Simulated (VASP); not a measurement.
# HC18Cl in VASP: single point with PBE

Aim: the single point of HC18Cl with PBE.

Program: VASP 6.6.1. These are calculated values, not measurements. Logs are shortened: lines on timing, memory, paths and dates and some standing lists are left out, and cuts for length are marked.

**1. The cell of the first run**

The cell holds a slab with vacuum, 20 atoms: a = 7.398 Å, b = 7.398 Å, c = 13.000 Å, α = 90.00°, β = 90.00°, γ = 120.00°.

**2. Single point, PBE**

Contents of INCAR:

```
ALGO = Normal
EDIFF = 1E-6
ENCUT = 520
GGA = PE
ISIF = 2
ISMEAR = 0
LASPH = T
LCHARG = T
LELF = T
LREAL = Auto
LVHAR = T
LWAVE = F
NBANDS = 56
NELM = 60
PREC = Accurate
SIGMA = 0.02
```

Contents of KPOINTS:

```
k-points
0
Gamma
  2 2 1
```

Contents of POSCAR:

```
HC18Cl
1.0
    7.3980000000      0.0000000000      0.0000000000
   -3.6990000000      6.4068560000      0.0000000000
    0.0000000000      0.0000000000     13.0000000000
C Cl H
18 1 1
Direct
   -0.0054173032     -0.0001184668      0.0727623846
    0.2165676991      0.1126866282      0.0726456923
   -0.0054303453      0.3333326049      0.0731932308
    0.2167143747      0.4461570543      0.0729846154
   -0.0053823440      0.6667354472      0.0728795385
    0.2165952170      0.7794940295      0.0729006154
    0.3279840622      0.0000476053      0.0728030000
    0.5498495257      0.1127117575      0.0728943077
    0.3280398456      0.3333224596      0.0726649231
    0.5499337817      0.4460938407      0.0727623077
    0.3280458072      0.6668342476      0.0729608462
    0.5499542413      0.7793902345      0.0728946923
    0.6612072387     -0.0000148279      0.0729490769
    0.8831312373      0.1125525531      0.0729907692
    0.6612287406      0.3333304198      0.0728747692
    0.8831440958      0.4461289594      0.0730044615
    0.6613040587      0.6666678633      0.0728452308
    0.8831675033      0.7793412245      0.0728232308
    1.1227375271      0.2944753246      0.3680500000
    1.0973224757      0.3376273792      0.2747320769
```

Potentials or basis: VASP PAW PBE potentials, release 64 (C, Cl, H).

On the command line:

```sh
$ cat potpaw_PBE.64/C/POTCAR potpaw_PBE.64/Cl/POTCAR potpaw_PBE.64/H/POTCAR > POTCAR
$ mpirun -np 1 vasp_std > vasp.out
```

OUTCAR:

```text
EDIFF = 1E-6
   ENCUT = 520
   GGA = PE
   ISIF = 2
   ISMEAR = 0
   LASPH = T
   LREAL = Auto
   NELM = 60
   PREC = Accurate

 ion  position               nearest neighbor table
   1  0.995  1.000  0.073-  18 1.41   2 1.42  14 1.44
   2  0.217  0.113  0.073-   9 1.41   1 1.42   7 1.44
   3  0.995  0.333  0.073-  14 1.41   4 1.42  16 1.44
   4  0.217  0.446  0.073-  11 1.41   3 1.42   9 1.44
   5  0.995  0.667  0.073-  16 1.41   6 1.42  18 1.44
   6  0.217  0.779  0.073-   7 1.41   5 1.42  11 1.44
[... 10 lines left out ...]
  17  0.661  0.667  0.073-  10 1.41  18 1.42  12 1.44
  18  0.883  0.779  0.073-   1 1.41  17 1.42   5 1.44
  19  0.123  0.294  0.368-  20 1.29
  20  0.097  0.338  0.275-  19 1.29

  LATTYP: Found a hexagonal cell.
 ALAT       =     7.3980000000
 C/A-ratio  =     1.7572316842

  Lattice vectors:

 A1 = (   7.3980000000,   0.0000000000,   0.0000000000)
 A2 = (  -3.6990000000,   6.4068560000,   0.0000000000)
 A3 = (   0.0000000000,   0.0000000000,  13.0000000000)

Analysis of symmetry for initial positions (statically):
=====================================================================
 Subroutine PRICEL returns:
 Original cell was already a primitive cell.

 Routine SETGRP: Setting up the symmetry group for a
 hexagonal supercell.

 Subroutine GETGRP returns: Found  1 space group operations
 (whereof  1 operations were pure point group operations)
 out of a pool of 24 trial point group operations.

The static configuration has the point symmetry C_1 .

Analysis of symmetry for dynamics (positions and initial velocities):
=====================================================================
 Subroutine PRICEL returns:
 Original cell was already a primitive cell.

 Routine SETGRP: Setting up the symmetry group for a
 hexagonal supercell.

 Subroutine GETGRP returns: Found  1 space group operations
 (whereof  1 operations were pure point group operations)
 out of a pool of 24 trial point group operations.

The dynamic configuration has the point symmetry C_1 .

 Subroutine INISYM returns: Found  1 space group operations
 (whereof  1 operations are pure point group operations),
 and found     1 'primitive' translations

----------------------------------------------------------------------------------------

                                     Primitive cell

  volume of cell :     616.1730

  direct lattice vectors                    reciprocal lattice vectors
     7.398000000  0.000000000  0.000000000     0.135171668  0.078041398  0.000000000
    -3.699000000  6.406856000  0.000000000     0.000000000  0.156082796  0.000000000
     0.000000000  0.000000000 13.000000000     0.000000000  0.000000000  0.076923077

  length of vectors
     7.398000000  7.398000054 13.000000000     0.156082797  0.156082796  0.076923077

  position of ions in fractional coordinates (direct lattice)
     0.994582697  0.999881533  0.072762385
     0.216567699  0.112686628  0.072645692
     0.994569655  0.333332605  0.073193231
     0.216714375  0.446157054  0.072984615
     0.994617656  0.666735447  0.072879538
     0.216595217  0.779494030  0.072900615
[... 12 lines left out ...]
     0.122737527  0.294475325  0.368050000
     0.097322476  0.337627379  0.274732077

  ion indices of the primitive-cell ions
   primitive index   ion index
                 1           1
                 2           2
                 3           3
                 4           4
                 5           5
                 6           6
[... 12 lines left out ...]
                19          19
                20          20

----------------------------------------------------------------------------------------

 KPOINTS: k-points

Automatic generation of k-mesh.
 Grid dimensions read from file:
 generate k-points for:    2    2    1

 Generating k-lattice:

  Cartesian coordinates                     Fractional coordinates (reciprocal lattice)
     0.067585834  0.039020699  0.000000000     0.500000000 -0.000000000  0.000000000
     0.000000000  0.078041398  0.000000000     0.000000000  0.500000000  0.000000000
     0.000000000  0.000000000  0.076923077     0.000000000  0.000000000  1.000000000

  Length of vectors
     0.078041399  0.078041398  0.076923077

  Shift w.r.t. Gamma in fractional coordinates (k-lattice)
     0.000000000  0.000000000  0.000000000

 Subroutine IBZKPT returns following result:
 ===========================================

 Found      4 irreducible k-points:

 Following reciprocal coordinates:
            Coordinates               Weight
  0.000000  0.000000  0.000000      1.000000
  0.500000  0.000000  0.000000      1.000000
  0.000000  0.500000  0.000000      1.000000
  0.500000  0.500000  0.000000      1.000000
   k-points           NKPTS =      4   k-points in BZ     NKDIM =      4   number of bands    NBANDS=     56
   number of dos      NEDOS =    301   number of ions     NIONS =     20
   total plane-waves  NPLWV = 307328
   dimension x,y,z NGX =    56 NGY =   56 NGZ =   98
   dimension x,y,z NGXF=   112 NGYF=  112 NGZF=  196
   ions per type =              18   1   1
   NGX,Y,Z   is equivalent  to a cutoff of  12.58, 12.58, 12.53 a.u.
   NGXF,Y,Z  is equivalent  to a cutoff of  25.17, 25.17, 25.06 a.u.
 SYSTEM =  unknown system
   PREC   = accura    normal or accurate (medium, high low for compatibility)
   ISTART =      0    job   : 0-new  1-cont  2-samecut
   ICHARG =      2    charge: 1-file 2-atom 10-const
   ISPIN  =      1    spin polarized calculation?
   LNONCOLLINEAR =      F non collinear calculations
   LSORBIT =      F    spin-orbit coupling
   LASPH  =      T    aspherical Exc in radial PAW
   ENCUT  =  520.0 eV  38.22 Ry    6.18 a.u.  13.76 13.76 24.17*2*pi/ulx,y,z
   NELM   =     60;   NELMIN=  2; NELMDL= -5     # of ELM steps
   EDIFF  = 0.1E-05   stopping-criterion for ELM
   LREAL  =      T    real-space projection
   EDIFFG = 0.1E-04   stopping-criterion for IOM
   NSW    =      0    number of steps for IOM
   IBRION =     -1    ionic relax: 0-MD 1-quasi-New 2-CG
   NFREE  =      0    steps in history (QN), initial steepest desc. (CG)
   ISIF   =      2    stress and relaxation
   ISYM   =      2    0-nonsym 1-usesym 2-fastsym
   POTIM  = 0.5000    time-step for ionic-motion
   TEBEG  =    0.0;   TEEND  =   0.0 temperature during run
   PSTRESS=    0.0 pullay stress
   NELECT =      80.0000    total number of electrons
   NUPDOWN=      -1.0000    fix difference up-down
   EMIN   =  10.00;   EMAX   =-10.00  energy-range for DOS
   EFERMI =   0.00;   METHOD = LEGACY
   ISMEAR =     0;   SIGMA  =   0.02  broadening in eV -4-tet -1-fermi 0-gaus
   EFERMI_NEDOS =   21; number of points for ismear=-14 and -15
   IALGO  =     38    algorithm
   IMIX   =      4    mixing-type and parameters
     AMIX     =   0.40;   BMIX     =  1.00
     AMIX_MAG =   1.60;   BMIX_MAG =  1.00
  volume/ion in A,a.u.               =      30.81       207.91
  Fermi-wavevector in a.u.,A,eV,Ry     =   0.828967  1.566521  9.349739  0.687186
  Thomas-Fermi vector in A             =   1.941434
   LORBIT       =      0    0 simple, 1 ext, 2 COOP (PROOUT), +10 PAW based schemes
   GGA     = PE    functional components
   LHFCALC =     F    Hartree Fock is set to
   AEXX    =    0.0000 exact exchange contribution
   IVDW    =     0    specifies the selected vdW correction
   LEPSILON=     F    determine dielectric tensor
   LRPA    =     F    only Hartree local field effects (RPA)
 non-spin polarized calculation
 Gauss-broadening in eV      SIGMA  =   0.02
  energy-cutoff  :      520.00
  volume of cell :      616.17
 maximum number of plane-waves:     16651
 NGX is ok and might be reduce to    56

 number of electron      79.9999999 magnetization

 Free energy of the ion-electron system (eV)
  ---------------------------------------------------
  ext. energy  EPLUGINS =         0.00000000
  ---------------------------------------------------
  free energy    TOTEN  =      -171.73283167 eV

  energy without entropy =     -171.73283167  energy(sigma->0) =     -171.73283167

 E-fermi :  -1.8670     XC(G=0):  -3.9778

 val. band max:       -1.9456693615   @ k =   0.0000   0.0000   0.0000
 cond. band min:      -1.7878855811   @ k =   0.0000   0.0000   0.0000
 fundamental gap:      0.1577837804
 Fermi energy:        -1.8669705684

 k-point     1 :       0.0000    0.0000    0.0000
  band No.  band energies     occupation
      1     -21.3890      2.00000
      2     -18.8253      2.00000
      3     -18.8132      2.00000
      4     -18.8077      2.00000
      5     -18.8010      2.00000
      6     -18.7964      2.00000
[... 44 lines left out ...]
     51       3.1065      0.00000
     52       3.1298      0.00000

 k-point     2 :       0.5000    0.0000    0.0000
  band No.  band energies     occupation
      1     -20.7422      2.00000
      2     -20.7274      2.00000
      3     -19.4430      2.00000
      4     -19.4408      2.00000
      5     -18.3668      2.00000
      6     -16.9641      2.00000
[... 44 lines left out ...]
     51       3.8403      0.00000
     52       3.8735      0.00000

 k-point     3 :       0.0000    0.5000    0.0000
  band No.  band energies     occupation
      1     -20.7429      2.00000
      2     -20.7282      2.00000
      3     -19.4405      2.00000
      4     -19.4393      2.00000
      5     -18.3668      2.00000
      6     -16.9636      2.00000
[... 44 lines left out ...]
     51       3.8528      0.00000
     52       3.8870      0.00000

 k-point     4 :       0.5000    0.5000    0.0000
  band No.  band energies     occupation
      1     -20.7430      2.00000
      2     -20.7242      2.00000
      3     -19.4465      2.00000
      4     -19.4438      2.00000
      5     -18.3668      2.00000
      6     -16.9621      2.00000
[... 44 lines left out ...]
     51       3.8657      0.00000
     52       3.9297      0.00000
 [bands above 52 left out]

------------------------ aborting loop because EDIFF is reached ----------------------------------------

  FORCE on cell =-STRESS in cart. coord.  units (eV):
  Direction    XX          YY          ZZ          XY          YZ          ZX
  --------------------------------------------------------------------------------------
  -------------------------------------------------------------------------------------
  Total        5.1419281     -2.1522529     -0.2760737     -3.0423052      0.0364683     -0.0513469
  in kB       13.3700780     -5.5963032     -0.7178489     -7.9106236      0.0948251     -0.1335125
  external PRESSURE =       2.3519753 kB  Pullay stress =       0.0000000 kB

 VOLUME and BASIS-vectors are now :
 -----------------------------------------------------------------------------
  energy-cutoff  :      520.00
  volume of cell :      616.17
      direct lattice vectors                 reciprocal lattice vectors
     7.398000000  0.000000000  0.000000000     0.135171668  0.078041398  0.000000000
    -3.699000000  6.406856000  0.000000000     0.000000000  0.156082796  0.000000000
     0.000000000  0.000000000 13.000000000     0.000000000  0.000000000  0.076923077

 POSITION                                       TOTAL-FORCE (eV/Angst)
 -----------------------------------------------------------------------------------
      3.65936      6.40610      0.94591         0.007540      0.013833      0.001381
      1.18534      0.72197      0.94439        -0.006363     -0.010492     -0.000842
      6.12483      2.13561      0.95151        -0.001482      0.007160     -0.000570
     -0.04708      2.85846      0.94880        -0.010688     -0.016198      0.007991
      4.89193      4.27168      0.94743         0.008192      0.008411     -0.006223
     -1.28098      4.99411      0.94771        -0.012008     -0.016290      0.000145
[... 12 lines left out ...]
     -0.18125      1.88666      4.78465        -0.032019      0.025255     -0.105060
     -0.52889      2.16313      3.57152         0.029193     -0.023615      0.103422
 -----------------------------------------------------------------------------------
    total drift:                               -0.013838      0.007929      0.037821

  FREE ENERGIE OF THE ION-ELECTRON SYSTEM (eV)
  ---------------------------------------------------
  free  energy   TOTEN  =      -171.7328316729 eV

  energy  without entropy=     -171.7328316718  energy(sigma->0) =     -171.73283167
```

Wall time 6 min (1 thread of Intel Xeon Platinum 8375C at 2.90GHz (Ice Lake), shared host); peak memory 0.64 GiB.

Results:

| Property | Result |
| --- | --- |
| Free energy | -171.7328 eV |
| Largest force | 0.113 eV/Å |
| Band gap on the k mesh | 0.16 eV |

Forces in eV/Å, atoms in the order of the input:
```
C    0.008  0.014  0.001
C   -0.006 -0.010 -0.001
C   -0.001  0.007 -0.001
C   -0.011 -0.016  0.008
C    0.008  0.008 -0.006
C   -0.012 -0.016  0.000
C    0.010  0.008  0.002
C   -0.008 -0.009 -0.003
C    0.006  0.008 -0.002
C   -0.010 -0.009  0.000
C    0.007  0.016  0.003
C   -0.009 -0.012  0.000
C    0.013  0.016 -0.001
C   -0.010 -0.004 -0.001
C    0.012  0.005  0.000
C   -0.006 -0.009  0.006
C    0.013  0.014 -0.001
C    0.000 -0.011 -0.003
Cl  -0.032  0.025 -0.105
H    0.029 -0.024  0.103
```

Caveat: the k points lie up to 0.49 Å⁻¹ apart; there is no dipole correction, which matters where the two faces differ.
